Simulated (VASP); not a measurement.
Slab: ZnIF, a slab with vacuum.

```
Zn F I
1.0
     3.71641    0.00000    0.00000
    -1.85821    3.21851    0.00000
     0.00000    0.00000   28.86186
Zn F I
1 1 1
Direct
  0.00000 0.00000 0.32195
  0.33333 0.66667 0.34970
  0.66667 0.33333 0.26384
```

Base run:

```yaml
Program: VASP 6.6.1
Functional: r2SCAN
Potentials_or_basis: VASP PAW PBE potentials, release 64 (Zn, F, I)
Cutoff: 520 eV
k_mesh: 12 × 12 × 1
Occupations: gaussian, width 0.01 eV
Spin: no spin polarisation
```

Its results: band gap on the k mesh 1.78 eV, direct; largest force 0.026 eV/Å.

Problem. The run is repeated on the same cell with these changes: functional from r2SCAN to PBE. What comes out?

Solution. Band gap on the k mesh 1.34 eV, direct; largest force 0.211 eV/Å.

r2SCAN gives the wider gap, since meta-GGAs in the generalised Kohn-Sham scheme recover part of the derivative discontinuity.

Caveats: spin-orbit coupling is left out, which moves the levels of the heavy elements; the PAW data sets were made with another functional, which shifts forces and pressure a little (some runs).

A k mesh can miss the band edges.

Wall time of the runs with 3 atoms in the input: PBE single point, 4 min; r2SCAN single point, 11 min. They ran on one MPI rank of Intel Xeon Platinum 8259CL (Skylake/Cascade Lake). Launch command: `mpirun -np 1 vasp_std > vasp.out`. The times give a sense of scale, and aren't a controlled comparison. The hosts were shared with other jobs, which can slow a run.
